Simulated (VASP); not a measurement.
# Na (Im-3m) in VASP: a series of runs

The runs below take Na through single point, relaxation of cell and atoms, with r2SCAN, r2SCAN0.

Program: VASP 6.6.1. These are calculated values, not measurements. Logs are shortened: lines on timing, memory, paths and dates and some standing lists are left out, and cuts for length are marked.

## (1) The cell of the first run

The structure is cubic, space group Im-3m (No. 229). The conventional cell has a = 4.388 Å, b = 4.388 Å, c = 4.388 Å, α = 90.00°, β = 90.00°, γ = 90.00°. Na (site symmetry m-3m) has 14 Na at 3.80 to 4.39 Å within 5.0 Å.

## (2) Single point, r2SCAN (42.23 Å³/atom)

The input, POSCAR:

```
Na
1.0
   -2.1938287580      2.1938287580      2.1938287580
    2.1938287580     -2.1938287580      2.1938287580
    2.1938287580      2.1938287580     -2.1938287580
Na
1
Direct
    0.0000000000      0.0000000000      0.0000000000
```

The input, INCAR.step1:

```
PREC = Accurate ; ENCUT = 520
ISMEAR = -1 ; SIGMA = 0.1
LREAL = False ; LASPH = True
NELM = 60 ; NBANDS = 10
GGA = PE ; ALGO = Normal
EDIFF = 1E-4 ; LWAVE = True
LCHARG = False
```

The input, INCAR.step2:

```
PREC = Accurate ; ENCUT = 520
EDIFF = 1E-6 ; ISMEAR = -1
SIGMA = 0.1 ; LREAL = False
LASPH = True ; NELM = 60
ALGO = Normal ; ISIF = 2
LWAVE = False ; LCHARG = True
METAGGA = R2SCAN ; LMIXTAU = True
LELF = True ; LVHAR = True
NBANDS = 10 ; ISTART = 1
```

The input, KPOINTS:

```
Automatic mesh
0
Gamma
  17 17 17
```

Potentials or basis: VASP PAW PBE potentials, release 64 (Na_pv).

The run is started by

```sh
$ cat potpaw_PBE.64/Na_pv/POTCAR > POTCAR
$ cp INCAR.step1 INCAR
$ mpirun -np 1 vasp_std > vasp.out
$ cp INCAR.step2 INCAR
$ mpirun -np 1 vasp_std > vasp.out
```

OUTCAR:

```text
PREC = Accurate
   ENCUT = 520
   EDIFF = 1E-6
   ISMEAR = -1
   LREAL = False
   LASPH = True
   NELM = 60
   ISIF = 2
   METAGGA = R2SCAN
   ISTART = 1

 ion  position               nearest neighbor table
   1  0.000  0.000  0.000-

  LATTYP: Found a body centered cubic cell.
 ALAT       =     4.3876575160

  Lattice vectors:

 A1 = (  -2.1938287580,   2.1938287580,   2.1938287580)
 A2 = (   2.1938287580,  -2.1938287580,   2.1938287580)
 A3 = (   2.1938287580,   2.1938287580,  -2.1938287580)

Analysis of symmetry for initial positions (statically):
=====================================================================
 Subroutine PRICEL returns:
 Original cell was already a primitive cell.

 Routine SETGRP: Setting up the symmetry group for a
 body centered cubic supercell.

 Subroutine GETGRP returns: Found 48 space group operations
 (whereof 48 operations were pure point group operations)
 out of a pool of 48 trial point group operations.

The static configuration has the point symmetry O_h .

Analysis of symmetry for dynamics (positions and initial velocities):
=====================================================================
 Subroutine PRICEL returns:
 Original cell was already a primitive cell.

 Routine SETGRP: Setting up the symmetry group for a
 body centered cubic supercell.

 Subroutine GETGRP returns: Found 48 space group operations
 (whereof 48 operations were pure point group operations)
 out of a pool of 48 trial point group operations.

The dynamic configuration has the point symmetry O_h .

 Subroutine INISYM returns: Found 48 space group operations
 (whereof 48 operations are pure point group operations),
 and found     1 'primitive' translations

----------------------------------------------------------------------------------------

                                     Primitive cell

  volume of cell :      42.2346

  direct lattice vectors                    reciprocal lattice vectors
    -2.193828758  2.193828758  2.193828758     0.000000000  0.227912046  0.227912046
     2.193828758 -2.193828758  2.193828758     0.227912046  0.000000000  0.227912046
     2.193828758  2.193828758 -2.193828758     0.227912046  0.227912046  0.000000000

  length of vectors
     3.799822872  3.799822872  3.799822872     0.322316306  0.322316306  0.322316306

  position of ions in fractional coordinates (direct lattice)
     0.000000000  0.000000000  0.000000000

  ion indices of the primitive-cell ions
   primitive index   ion index
                 1           1

----------------------------------------------------------------------------------------

 KPOINTS: Automatic mesh

Automatic generation of k-mesh.
 Grid dimensions read from file:
 generate k-points for:   17   17   17

 Generating k-lattice:

  Cartesian coordinates                     Fractional coordinates (reciprocal lattice)
     0.000000000  0.013406591  0.013406591     0.058823529  0.000000000  0.000000000
     0.013406591  0.000000000  0.013406591     0.000000000  0.058823529  0.000000000
     0.013406591  0.013406591  0.000000000     0.000000000  0.000000000  0.058823529

  Length of vectors
     0.018959783  0.018959783  0.018959783

  Shift w.r.t. Gamma in fractional coordinates (k-lattice)
     0.000000000  0.000000000  0.000000000

 Subroutine IBZKPT returns following result:
 ===========================================

 Found    165 irreducible k-points:

 Following reciprocal coordinates:
            Coordinates               Weight
  0.000000  0.000000  0.000000      1.000000
  0.058824  0.000000  0.000000     12.000000
  0.117647  0.000000  0.000000     12.000000
  0.176471  0.000000  0.000000     12.000000
  0.235294  0.000000  0.000000     12.000000
  0.294118  0.000000  0.000000     12.000000
[... 16 lines left out ...]
  0.411765  0.117647  0.000000     48.000000
  0.176471  0.176471  0.000000     24.000000
 [... further k-points ...]
   k-points           NKPTS =    165   k-points in BZ     NKDIM =    165   number of bands    NBANDS=     10
   number of dos      NEDOS =    301   number of ions     NIONS =      1
   total plane-waves  NPLWV =  21952
   dimension x,y,z NGX =    28 NGY =   28 NGZ =   28
   dimension x,y,z NGXF=    56 NGYF=   56 NGZF=   56
   ions per type =               1
   NGX,Y,Z   is equivalent  to a cutoff of  12.25, 12.25, 12.25 a.u.
   NGXF,Y,Z  is equivalent  to a cutoff of  24.50, 24.50, 24.50 a.u.
 SYSTEM =  unknown system
   PREC   = accura    normal or accurate (medium, high low for compatibility)
   ISTART =      1    job   : 0-new  1-cont  2-samecut
   ICHARG =      0    charge: 1-file 2-atom 10-const
   ISPIN  =      1    spin polarized calculation?
   LNONCOLLINEAR =      F non collinear calculations
   LSORBIT =      F    spin-orbit coupling
   LASPH  =      T    aspherical Exc in radial PAW
   ENCUT  =  520.0 eV  38.22 Ry    6.18 a.u.   7.07  7.07  7.07*2*pi/ulx,y,z
   NELM   =     60;   NELMIN=  2; NELMDL=  0     # of ELM steps
   EDIFF  = 0.1E-05   stopping-criterion for ELM
   LREAL  =      F    real-space projection
   EDIFFG = 0.1E-04   stopping-criterion for IOM
   NSW    =      0    number of steps for IOM
   IBRION =     -1    ionic relax: 0-MD 1-quasi-New 2-CG
   NFREE  =      0    steps in history (QN), initial steepest desc. (CG)
   ISIF   =      2    stress and relaxation
   ISYM   =      2    0-nonsym 1-usesym 2-fastsym
   POTIM  = 0.5000    time-step for ionic-motion
   TEBEG  =    0.0;   TEEND  =   0.0 temperature during run
   PSTRESS=    0.0 pullay stress
   NELECT =       7.0000    total number of electrons
   NUPDOWN=      -1.0000    fix difference up-down
   EMIN   =  10.00;   EMAX   =-10.00  energy-range for DOS
   EFERMI =   0.00;   METHOD = LEGACY
   ISMEAR =    -1;   SIGMA  =   0.10  broadening in eV -4-tet -1-fermi 0-gaus
   EFERMI_NEDOS =   21; number of points for ismear=-14 and -15
   IALGO  =     38    algorithm
   IMIX   =      4    mixing-type and parameters
     AMIX     =   0.40;   BMIX     =  1.00
     AMIX_MAG =   1.60;   BMIX_MAG =  1.00
  volume/ion in A,a.u.               =      42.23       285.01
  Fermi-wavevector in a.u.,A,eV,Ry     =   0.899259  1.699353 11.002579  0.808667
  Thomas-Fermi vector in A             =   2.022070
   LORBIT       =      0    0 simple, 1 ext, 2 COOP (PROOUT), +10 PAW based schemes
   METAGGA = R2SCAN    functional components
   LHFCALC =     F    Hartree Fock is set to
   AEXX    =    0.0000 exact exchange contribution
   IVDW    =     0    specifies the selected vdW correction
   LEPSILON=     F    determine dielectric tensor
   LRPA    =     F    only Hartree local field effects (RPA)
 non-spin polarized calculation
  energy-cutoff  :      520.00
  volume of cell :       42.23
 maximum number of plane-waves:      1157
   NGX = 15   NGY = 15   NGZ = 15

 number of electron       6.9999984 magnetization

 Free energy of the ion-electron system (eV)
  ---------------------------------------------------
  ext. energy  EPLUGINS =         0.00000000
  ---------------------------------------------------
  free energy    TOTEN  =        -3.54848854 eV

  energy without entropy =       -3.53225751  energy(sigma->0) =       -3.54037303

 E-fermi :   0.0086     XC(G=0):  -6.5606

 val. band max:       -0.0191820208   @ k =  -0.3529   0.4118   0.1765
 cond. band min:       0.0803653160   @ k =   0.4118   0.0588  -0.0000
 fundamental gap:      0.0995473368
 Fermi energy:         0.0086129323

 k-point     1 :       0.0000    0.0000    0.0000
  band No.  band energies     occupation
      1     -26.1317      2.00000
      2     -26.1317      2.00000
      3     -26.1315      2.00000
      4      -3.2176      2.00000
      5      11.6014      0.00000
      6      11.6014      0.00000
      7      11.6014      0.00000
      8      12.7286      0.00000
      9      12.7286      0.00000
     10      13.2999      0.00000

 k-point     2 :       0.0588    0.0000    0.0000
  band No.  band energies     occupation
      1     -26.1324      2.00000
      2     -26.1319      2.00000
      3     -26.1317      2.00000
      4      -3.1578      2.00000
      5      10.7916      0.00000
      6      11.1983      0.00000
      7      11.3718      0.00000
      8      12.1664      0.00000
      9      12.2236      0.00000
     10      13.5527      0.00000

 k-point     3 :       0.1176    0.0000    0.0000
  band No.  band energies     occupation
      1     -26.1346      2.00000
      2     -26.1327      2.00000
      3     -26.1317      2.00000
      4      -2.9789      2.00000
      5       9.2940      0.00000
      6      10.5144      0.00000
      7      10.9108      0.00000
      8      11.4640      0.00000
      9      11.9995      0.00000
     10      13.6053      0.00000

 k-point     4 :       0.1765    0.0000    0.0000
  band No.  band energies     occupation
      1     -26.1379      2.00000
      2     -26.1338      2.00000
      3     -26.1317      2.00000
      4      -2.6819      2.00000
      5       7.7863      0.00000
      6       9.8634      0.00000
      7      10.4357      0.00000
      8      10.8464      0.00000
      9      11.7037      0.00000
     10      13.7569      0.00000
[... 222 lines left out ...]
 k-point    22 :       0.3529    0.1176    0.0000
  band No.  band energies     occupation
      1     -26.1518      2.00000
      2     -26.1395      2.00000
      3     -26.1328      2.00000
      4      -0.1937      1.76636
      5       2.7452      0.00000
      6       6.5037      0.00000
      7       8.6530      0.00000
      8      10.3793      0.00000
      9      12.3735      0.00000
     10      14.2466      0.00000

 k-point    23 :       0.4118    0.1176    0.0000
  band No.  band energies     occupation
      1     -26.1530      2.00000
      2     -26.1402      2.00000
      3     -26.1328      2.00000
      4       0.6075      0.00500
      5       1.7410      0.00000
      6       6.3916      0.00000
      7       8.5499      0.00000
      8      10.2780      0.00000
      9      12.2986      0.00000
     10      14.7919      0.00000

 k-point    24 :       0.1765    0.1765    0.0000
  band No.  band energies     occupation
      1     -26.1458      2.00000
      2     -26.1365      2.00000
      3     -26.1332      2.00000
      4      -1.6249      2.00000
      5       5.6857      0.00000
      6       6.4315      0.00000
      7       9.1077      0.00000
      8      11.3451      0.00000
      9      12.2926      0.00000
     10      14.5318      0.00000

 [... further k-points ...]

------------------------ aborting loop because EDIFF is reached ----------------------------------------

  FORCE on cell =-STRESS in cart. coord.  units (eV):
  Direction    XX          YY          ZZ          XY          YZ          ZX
  --------------------------------------------------------------------------------------
  -------------------------------------------------------------------------------------
  Total       -0.1778041     -0.1778041     -0.1778041      0.0000000      0.0000000     -0.0000000
  in kB       -6.7450350     -6.7450350     -6.7450350      0.0000000      0.0000000     -0.0000000
  external PRESSURE =      -6.7450350 kB  Pullay stress =       0.0000000 kB

 VOLUME and BASIS-vectors are now :
 -----------------------------------------------------------------------------
  energy-cutoff  :      520.00
  volume of cell :       42.23
      direct lattice vectors                 reciprocal lattice vectors
    -2.193828758  2.193828758  2.193828758     0.000000000  0.227912046  0.227912046
     2.193828758 -2.193828758  2.193828758     0.227912046  0.000000000  0.227912046
     2.193828758  2.193828758 -2.193828758     0.227912046  0.227912046  0.000000000

 POSITION                                       TOTAL-FORCE (eV/Angst)
 -----------------------------------------------------------------------------------
      0.00000      0.00000      0.00000        -0.000000      0.000000     -0.000000
 -----------------------------------------------------------------------------------
    total drift:                                0.000000     -0.000000      0.000000

  FREE ENERGIE OF THE ION-ELECTRON SYSTEM (eV)
  ---------------------------------------------------
  free  energy   TOTEN  =        -3.5484885441 eV

  energy  without entropy=       -3.5322575110  energy(sigma->0) =       -3.54037303
```

Wall time 9.9 min (1 thread of AMD EPYC 7R13, shared host); peak memory 0.16 GiB.

What came out:

| Item | Value |
| --- | --- |
| Free energy | -3.5485 eV |
| Pressure | -0.7 GPa |
| Band gap on the k mesh | zero (an odd number of electrons rules out a gap without spin polarisation) |

Levels at points of the mesh, in eV from the Fermi level:
```tsv
k point	band 2	band 3	band 4	band 5	band 6	band 7
(0.00, 0.00, 0.00)	-26.14	-26.14	-3.23	11.59	11.59	11.59
```

Caveat: the PAW data sets were made with another functional, which shifts forces and pressure a little.

[end of part 1 of 2]

The gap in the log of VASP goes by the Fermi energy; the results here count the filled bands.